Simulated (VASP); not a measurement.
# WSe2 (P6_3/mmc) in VASP: notebook

WSe2 is run at these levels: r2SCAN; tasks: single point.

Everything below comes from runs of VASP 6.6.1. Logs are shortened: lines on timing, memory, paths and dates and some standing lists are left out, and cuts for length are marked.

## Step 1: The cell of the first run

The structure is hexagonal, space group P6_3/mmc (No. 194). The conventional cell has a = 3.299 Å, b = 3.299 Å, c = 13.644 Å, α = 90.00°, β = 90.00°, γ = 120.00°. Within 3.3 Å of W (site symmetry -6m2) lie 6 Se at 2.53 Å and 6 W at 3.30 Å. Within 3.4 Å of Se (site symmetry 3m) lie 3 W at 2.53 Å and 7 Se at 3.30 to 3.33 Å.

## Step 2: Single point, r2SCAN (21.43 Å³/atom)

Input file POSCAR:

```
WSe2
1.0
    3.2985917643      0.0000000000      0.0000000000
   -1.6492958821      2.8566642646      0.0000000000
    0.0000000000      0.0000000000     13.6436969578
W Se
2 4
Direct
    0.3333333333      0.6666666667      0.2500000000
    0.6666666667      0.3333333333      0.7500000000
    0.3333333333      0.6666666667      0.6277942297
    0.6666666667      0.3333333333      0.1277942297
    0.3333333333      0.6666666667      0.8722057703
    0.6666666667      0.3333333333      0.3722057703
```

Input file INCAR.step1:

```
SYSTEM = WSe2
PREC = Accurate ; ENCUT = 520
ISMEAR = 0 ; SIGMA = 0.01
LREAL = .FALSE. ; LASPH = .TRUE.
NELM = 80 ; NBANDS = 35
GGA = PE ; ALGO = Normal
EDIFF = 1E-4 ; LWAVE = .TRUE.
LCHARG = .FALSE.
```

Input file INCAR.step2:

```
SYSTEM = WSe2
PREC = Accurate ; ENCUT = 520
EDIFF = 1E-7 ; ISMEAR = 0
SIGMA = 0.01 ; LREAL = .FALSE.
LASPH = .TRUE. ; NELM = 80
ALGO = Normal ; ISIF = 2
LWAVE = .FALSE. ; LCHARG = .FALSE.
METAGGA = R2SCAN ; LMIXTAU = .TRUE.
NBANDS = 35 ; ISTART = 1
```

Input file KPOINTS:

```
regular mesh
0
G
  6 6 2
  0 0 0
```

Potentials or basis: VASP PAW PBE potentials, release 64 (W_sv, Se).

Run with:

```bash
cat potpaw_PBE.64/W_sv/POTCAR potpaw_PBE.64/Se/POTCAR > POTCAR
cp INCAR.step1 INCAR
mpirun -np 1 vasp_std > vasp.out
cp INCAR.step2 INCAR
mpirun -np 1 vasp_std > vasp.out
```

OUTCAR:

```text
SYSTEM = WSe2
   PREC = Accurate
   ENCUT = 520
   EDIFF = 1E-7
   ISMEAR = 0
   LREAL = .FALSE.
   LASPH = .TRUE.
   NELM = 80
   ISIF = 2
   METAGGA = R2SCAN
   ISTART = 1

 ion  position               nearest neighbor table
   1  0.333  0.667  0.250-   4 2.53   6 2.53   4 2.53   6 2.53   4 2.53   6 2.53
   2  0.667  0.333  0.750-   3 2.53   5 2.53   3 2.53   5 2.53   3 2.53   5 2.53
   3  0.333  0.667  0.628-   2 2.53   2 2.53   2 2.53
   4  0.667  0.333  0.128-   1 2.53   1 2.53   1 2.53
   5  0.333  0.667  0.872-   2 2.53   2 2.53   2 2.53
   6  0.667  0.333  0.372-   1 2.53   1 2.53   1 2.53

  LATTYP: Found a hexagonal cell.
 ALAT       =     3.2985917643
 C/A-ratio  =     4.1362187056

  Lattice vectors:

 A1 = (   3.2985917643,   0.0000000000,   0.0000000000)
 A2 = (  -1.6492958821,   2.8566642646,   0.0000000000)
 A3 = (   0.0000000000,   0.0000000000,  13.6436969578)

Analysis of symmetry for initial positions (statically):
=====================================================================
 Subroutine PRICEL returns:
 Original cell was already a primitive cell.

 Routine SETGRP: Setting up the symmetry group for a
 hexagonal supercell.

 Subroutine GETGRP returns: Found 24 space group operations
 (whereof 12 operations were pure point group operations)
 out of a pool of 24 trial point group operations.

The static configuration has the point symmetry D_3d.
 The point group associated with its full space group is D_6h.

Analysis of symmetry for dynamics (positions and initial velocities):
=====================================================================
 Subroutine PRICEL returns:
 Original cell was already a primitive cell.

 Routine SETGRP: Setting up the symmetry group for a
 hexagonal supercell.

 Subroutine GETGRP returns: Found 24 space group operations
 (whereof 12 operations were pure point group operations)
 out of a pool of 24 trial point group operations.

The dynamic configuration has the point symmetry D_3d.
 The point group associated with its full space group is D_6h.

 Subroutine INISYM returns: Found 24 space group operations
 (whereof 12 operations are pure point group operations),
 and found     1 'primitive' translations

----------------------------------------------------------------------------------------

                                     Primitive cell

  volume of cell :     128.5641

  direct lattice vectors                    reciprocal lattice vectors
     3.298591764  0.000000000  0.000000000     0.303159673  0.175029319  0.000000000
    -1.649295882  2.856664265  0.000000000     0.000000000  0.350058637  0.000000000
     0.000000000  0.000000000 13.643696958     0.000000000  0.000000000  0.073293918

  length of vectors
     3.298591764  3.298591764 13.643696958     0.350058637  0.350058637  0.073293918

  position of ions in fractional coordinates (direct lattice)
     0.333333333  0.666666667  0.250000000
     0.666666667  0.333333333  0.750000000
     0.333333333  0.666666667  0.627794230
     0.666666667  0.333333333  0.127794230
     0.333333333  0.666666667  0.872205770
     0.666666667  0.333333333  0.372205770

  ion indices of the primitive-cell ions
   primitive index   ion index
                 1           1
                 2           2
                 3           3
                 4           4
                 5           5
                 6           6

----------------------------------------------------------------------------------------

 KPOINTS: regular mesh

Automatic generation of k-mesh.
 Grid dimensions read from file:
 generate k-points for:    6    6    2

 Generating k-lattice:

  Cartesian coordinates                     Fractional coordinates (reciprocal lattice)
     0.050526612  0.029171553  0.000000000     0.166666667 -0.000000000  0.000000000
     0.000000000  0.058343106  0.000000000     0.000000000  0.166666667  0.000000000
     0.000000000  0.000000000  0.036646959     0.000000000  0.000000000  0.500000000

  Length of vectors
     0.058343106  0.058343106  0.036646959

  Shift w.r.t. Gamma in fractional coordinates (k-lattice)
     0.000000000  0.000000000  0.000000000

 Subroutine IBZKPT returns following result:
 ===========================================

 Found     14 irreducible k-points:

 Following reciprocal coordinates:
            Coordinates               Weight
  0.000000  0.000000  0.000000      1.000000
  0.166667 -0.000000  0.000000      6.000000
  0.333333  0.000000  0.000000      6.000000
  0.500000  0.000000  0.000000      3.000000
  0.166667  0.166667  0.000000      6.000000
  0.333333  0.166667  0.000000     12.000000
  0.333333  0.333333  0.000000      2.000000
  0.000000  0.000000  0.500000      1.000000
  0.166667 -0.000000  0.500000      6.000000
  0.333333  0.000000  0.500000      6.000000
  0.500000  0.000000  0.500000      3.000000
  0.166667  0.166667  0.500000      6.000000
  0.333333  0.166667  0.500000     12.000000
  0.333333  0.333333  0.500000      2.000000
   k-points           NKPTS =     14   k-points in BZ     NKDIM =     14   number of bands    NBANDS=     35
   number of dos      NEDOS =    301   number of ions     NIONS =      6
   total plane-waves  NPLWV =  84672
   dimension x,y,z NGX =    28 NGY =   28 NGZ =  108
   dimension x,y,z NGXF=    56 NGYF=   56 NGZF=  216
   ions per type =               2   4
   NGX,Y,Z   is equivalent  to a cutoff of  14.11, 14.11, 13.16 a.u.
   NGXF,Y,Z  is equivalent  to a cutoff of  28.22, 28.22, 26.32 a.u.
 SYSTEM =  WSe2
   PREC   = accura    normal or accurate (medium, high low for compatibility)
   ISTART =      1    job   : 0-new  1-cont  2-samecut
   ICHARG =      0    charge: 1-file 2-atom 10-const
   ISPIN  =      1    spin polarized calculation?
   LNONCOLLINEAR =      F non collinear calculations
   LSORBIT =      F    spin-orbit coupling
   LASPH  =      T    aspherical Exc in radial PAW
   ENCUT  =  520.0 eV  38.22 Ry    6.18 a.u.   6.13  6.13 25.37*2*pi/ulx,y,z
   NELM   =     80;   NELMIN=  2; NELMDL=  0     # of ELM steps
   EDIFF  = 0.1E-06   stopping-criterion for ELM
   LREAL  =      F    real-space projection
   EDIFFG = 0.1E-05   stopping-criterion for IOM
   NSW    =      0    number of steps for IOM
   IBRION =     -1    ionic relax: 0-MD 1-quasi-New 2-CG
   NFREE  =      0    steps in history (QN), initial steepest desc. (CG)
   ISIF   =      2    stress and relaxation
   ISYM   =      2    0-nonsym 1-usesym 2-fastsym
   POTIM  = 0.5000    time-step for ionic-motion
   TEBEG  =    0.0;   TEEND  =   0.0 temperature during run
   PSTRESS=    0.0 pullay stress
   NELECT =      52.0000    total number of electrons
   NUPDOWN=      -1.0000    fix difference up-down
   EMIN   =  10.00;   EMAX   =-10.00  energy-range for DOS
   EFERMI =   0.00;   METHOD = LEGACY
   ISMEAR =     0;   SIGMA  =   0.01  broadening in eV -4-tet -1-fermi 0-gaus
   EFERMI_NEDOS =   21; number of points for ismear=-14 and -15
   IALGO  =     38    algorithm
   IMIX   =      4    mixing-type and parameters
     AMIX     =   0.40;   BMIX     =  1.00
     AMIX_MAG =   1.60;   BMIX_MAG =  1.00
  volume/ion in A,a.u.               =      21.43       144.60
  Fermi-wavevector in a.u.,A,eV,Ry     =   1.210698  2.287888 19.943295  1.465791
  Thomas-Fermi vector in A             =   2.346237
   LORBIT       =      0    0 simple, 1 ext, 2 COOP (PROOUT), +10 PAW based schemes
   METAGGA = R2SCAN    functional components
   LHFCALC =     F    Hartree Fock is set to
   AEXX    =    0.0000 exact exchange contribution
   IVDW    =     0    specifies the selected vdW correction
   LEPSILON=     F    determine dielectric tensor
   LRPA    =     F    only Hartree local field effects (RPA)
 non-spin polarized calculation
 Gauss-broadening in eV      SIGMA  =   0.01
  energy-cutoff  :      520.00
  volume of cell :      128.56
 maximum number of plane-waves:      3498
 NGX is ok and might be reduce to    28

 number of electron      51.9999999 magnetization

 Free energy of the ion-electron system (eV)
  ---------------------------------------------------
  ext. energy  EPLUGINS =         0.00000000
  ---------------------------------------------------
  free energy    TOTEN  =      -163.58265999 eV

  energy without entropy =     -163.58265999  energy(sigma->0) =     -163.58265999

 E-fermi :   5.4787     XC(G=0): -11.0003

 val. band max:        5.3429534025   @ k =   0.0000   0.0000   0.0000
 cond. band min:       6.6747108993   @ k =   0.1667   0.1667   0.0000
 fundamental gap:      1.3317574968
 Fermi energy:         5.4786526860

 k-point     1 :       0.0000    0.0000    0.0000
  band No.  band energies     occupation
      1     -70.8385      2.00000
      2     -70.8384      2.00000
      3     -34.4312      2.00000
      4     -34.4312      2.00000
      5     -34.3084      2.00000
      6     -34.3084      2.00000
[... 27 lines left out ...]
     34       8.4890      0.00000
     35      10.3758      0.00000

 k-point     2 :       0.1667   -0.0000    0.0000
  band No.  band energies     occupation
      1     -70.8356      2.00000
      2     -70.8356      2.00000
      3     -34.4192      2.00000
      4     -34.4192      2.00000
      5     -34.3700      2.00000
      6     -34.3700      2.00000
[... 27 lines left out ...]
     34       8.9323      0.00000
     35      11.8324      0.00000

 k-point     3 :       0.3333    0.0000    0.0000
  band No.  band energies     occupation
      1     -70.8299      2.00000
      2     -70.8298      2.00000
      3     -34.4911      2.00000
      4     -34.4911      2.00000
      5     -34.3951      2.00000
      6     -34.3951      2.00000
[... 27 lines left out ...]
     34       9.7205      0.00000
     35      11.3738      0.00000
[... 343 lines left out ...]
 k-point    13 :       0.3333    0.1667    0.5000
  band No.  band energies     occupation
      1     -70.8270      2.00000
      2     -70.8270      2.00000
      3     -34.5204      2.00000
      4     -34.5204      2.00000
      5     -34.3970      2.00000
      6     -34.3970      2.00000
[... 27 lines left out ...]
     34       9.8283      0.00000
     35      11.2639      0.00000

 k-point    14 :       0.3333    0.3333    0.5000
  band No.  band energies     occupation
      1     -70.8256      2.00000
      2     -70.8256      2.00000
      3     -34.4901      2.00000
      4     -34.4901      2.00000
      5     -34.4650      2.00000
      6     -34.4650      2.00000
[... 27 lines left out ...]
     34      10.2253      0.00000
     35      11.7821      0.00000

------------------------ aborting loop because EDIFF is reached ----------------------------------------

  FORCE on cell =-STRESS in cart. coord.  units (eV):
  Direction    XX          YY          ZZ          XY          YZ          ZX
  --------------------------------------------------------------------------------------
  -------------------------------------------------------------------------------------
  Total        1.1989411      1.1989411      0.4138760      0.0000000      0.0000000     -0.0000000
  in kB       14.9413069     14.9413069      5.1577578      0.0000000      0.0000000     -0.0000000
  external PRESSURE =      11.6801239 kB  Pullay stress =       0.0000000 kB

 VOLUME and BASIS-vectors are now :
 -----------------------------------------------------------------------------
  energy-cutoff  :      520.00
  volume of cell :      128.56
      direct lattice vectors                 reciprocal lattice vectors
     3.298591764  0.000000000  0.000000000     0.303159673  0.175029319  0.000000000
    -1.649295882  2.856664265  0.000000000     0.000000000  0.350058637  0.000000000
     0.000000000  0.000000000 13.643696958     0.000000000  0.000000000  0.073293918

 POSITION                                       TOTAL-FORCE (eV/Angst)
 -----------------------------------------------------------------------------------
     -0.00000      1.90444      3.41092         0.000000     -0.000000      0.000000
      1.64930      0.95222     10.23277        -0.000000      0.000000      0.000000
     -0.00000      1.90444      8.56543         0.000000     -0.000000     -0.044835
      1.64930      0.95222      1.74359        -0.000000      0.000000     -0.044835
     -0.00000      1.90444     11.90011         0.000000     -0.000000      0.044835
      1.64930      0.95222      5.07826        -0.000000      0.000000      0.044835
 -----------------------------------------------------------------------------------
    total drift:                               -0.000000      0.000000     -0.000000

  FREE ENERGIE OF THE ION-ELECTRON SYSTEM (eV)
  ---------------------------------------------------
  free  energy   TOTEN  =      -163.5826599860 eV

  energy  without entropy=     -163.5826599860  energy(sigma->0) =     -163.58265999
```

Wall time 5.5 min (1 thread of Intel Xeon Platinum 8259CL at 2.50GHz (Skylake/Cascade Lake), shared host); peak memory 0.32 GiB.

Results:

* Free energy: -163.5827 eV
* Pressure: 1.2 GPa
* Largest force: 0.045 eV/Å
* Band gap on the k mesh: 1.33 eV (least direct gap 1.64 eV)

Forces on the atoms (eV/Å):
```
W    0.000  0.000  0.000
W    0.000  0.000  0.000
Se   0.000  0.000 -0.045
Se   0.000  0.000 -0.045
Se   0.000  0.000  0.045
Se   0.000  0.000  0.045
```

Stress tensor (GPa, compression positive):
```
1.49 0.00 0.00
0.00 1.49 0.00
0.00 0.00 0.52
```

Caveat: the PAW data sets were made with another functional, which shifts forces and pressure a little; spin-orbit coupling is left out, which moves the levels of the heavy elements.

## Step 3: Single point, r2SCAN

This run uses another cell than the first one, of 21.75 Å³/atom.

Input file POSCAR:

```
WSe2
1.0
    3.3152516012      0.0000000000      0.0000000000
   -1.6576258006      2.8710921066      0.0000000000
    0.0000000000      0.0000000000     13.7126056871
W Se
2 4
Direct
    0.3333333333      0.6666666667      0.2500000000
    0.6666666667      0.3333333333      0.7500000000
    0.3333333333      0.6666666667      0.6288332935
    0.6666666667      0.3333333333      0.1288332935
    0.3333333333      0.6666666667      0.8711667065
    0.6666666667      0.3333333333      0.3711667065
```

Input file INCAR.step1:

```
SYSTEM = WSe2
  ALGO = Normal
  EDIFF = 1E-4
  ENCUT = 520
  GGA = PE
  ISMEAR = -1
  LASPH = .TRUE.
  LCHARG = .FALSE.
  LREAL = .FALSE.
  LWAVE = .TRUE.
  NBANDS = 35
  NELM = 80
  PREC = Accurate
  SIGMA = 0.1
```

Input file INCAR.step2:

```
SYSTEM = WSe2
  ALGO = Normal
  EDIFF = 1E-6
  ENCUT = 520
  ISIF = 2
  ISMEAR = -1
  ISTART = 1
  LASPH = .TRUE.
  LCHARG = .TRUE.
  LELF = .TRUE.
  LMIXTAU = .TRUE.
  LREAL = .FALSE.
  LVHAR = .TRUE.
  LWAVE = .FALSE.
  METAGGA = R2SCAN
  NBANDS = 35
  NELM = 80
  PREC = Accurate
  SIGMA = 0.1
```

Input file KPOINTS:

```
k-points
0
G
  10 10 4
  0 0 0
```

Potentials or basis: VASP PAW PBE potentials, release 64 (W_sv, Se).

Run with:

```bash
cat potpaw_PBE.64/W_sv/POTCAR potpaw_PBE.64/Se/POTCAR > POTCAR
cp INCAR.step1 INCAR
mpirun -np 1 vasp_std > vasp.out
cp INCAR.step2 INCAR
mpirun -np 1 vasp_std > vasp.out
```

Run time: 12 min. Hardware: 1 thread of Intel Xeon Platinum 8259CL at 2.50GHz (Skylake/Cascade Lake), shared host; peak memory 0.4 GiB.

It converged, with:

| Item | Value |
| --- | --- |
| Free energy | -163.5936 eV |
| Pressure | 0.3 GPa |
| Largest force | 0.044 eV/Å |
| Band gap on the k mesh | 1.37 eV (least direct gap 1.88 eV) |

Forces on the atoms (eV/Å):
```
W    0.000  0.000  0.000
W    0.000  0.000  0.000
Se   0.000  0.000 -0.044
Se   0.000  0.000 -0.044
Se   0.000  0.000  0.044
Se   0.000  0.000  0.044
```

Levels at points of the mesh, in eV from the valence-band top:
```tsv
k point	band 22	band 23	band 24	band 25	band 26	band 27	band 28	band 29	band 30	band 31
(0.00, 0.00, 0.00)	-1.60	-1.60	-1.50	-0.84	0.00	2.84	2.84	2.87	2.87	2.99
(0.50, 0.00, 0.00)	-2.43	-1.39	-1.30	-1.28	-1.22	2.26	2.29	2.57	2.75	3.46
(0.00, 0.00, 0.50)	-1.61	-1.61	-1.61	-0.24	-0.24	2.85	2.85	2.85	2.85	3.04
(0.50, 0.00, 0.50)	-2.48	-1.33	-1.33	-1.26	-1.26	2.27	2.27	2.67	2.67	3.77
```

Caveat: the PAW data sets were made with another functional, which shifts forces and pressure a little; spin-orbit coupling is left out, which moves the levels of the heavy elements. A k mesh can miss the band edges.
